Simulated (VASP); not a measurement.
Wanted: the native input for a VASP 6.6.1 run.

| Property | Result |
| --- | --- |
| Task | electric field gradients |
| Functional | PBE |
| Potentials or basis | VASP PAW PBE potentials, release 64 (Be) |
| Cutoff | 520 eV |
| k mesh | 20 × 20 × 20 |
| Occupations | fermi-dirac, width 0.05 eV |
| Spin | no spin polarisation |
| Dipole correction | no |
| Further INCAR settings | ALGO = Normal; EDIFF = 1e-08; NBANDS = 7 |

The structure of Be lies in POSCAR:

```
Be
1.0
   -1.2666876287      1.2666876287      1.2666876287
    1.2666876287     -1.2666876287      1.2666876287
    1.2666876287      1.2666876287     -1.2666876287
Be
1
Direct
    0.0000000000      0.0000000000      0.0000000000
```

This isn't the form of Be at room conditions, which is hcp.

One way to write it, as run:

INCAR

```
SYSTEM = Be
PREC = Accurate
ENCUT = 520
EDIFF = 1E-8
ISMEAR = -1
SIGMA = 0.05
LREAL = .FALSE.
LASPH = .TRUE.
NELM = 60
ALGO = Normal
ISIF = 2
LWAVE = .FALSE.
LCHARG = .FALSE.
GGA = PE
LEFG = .TRUE.
NBANDS = 7
```

KPOINTS

```
regular mesh
0
G
  20 20 20
  0 0 0
```

Potentials or basis: VASP PAW PBE potentials, release 64 (Be).

The run is started by

```sh
$ cat potpaw_PBE.64/Be/POTCAR > POTCAR
$ mpirun -np 1 vasp_std > vasp.out
```

It gave:

The pressure is -4.4 GPa, the band gap on the k mesh is zero (bands 1 and 2 overlap by 5.12 eV) and the largest electric field gradient by atom is zero within the noise of the run.

Caveat: the cell stands under tension.

It took 8.3 s on 1 thread of Intel Xeon 8259CL (shared host), peak memory 0.12 GiB.
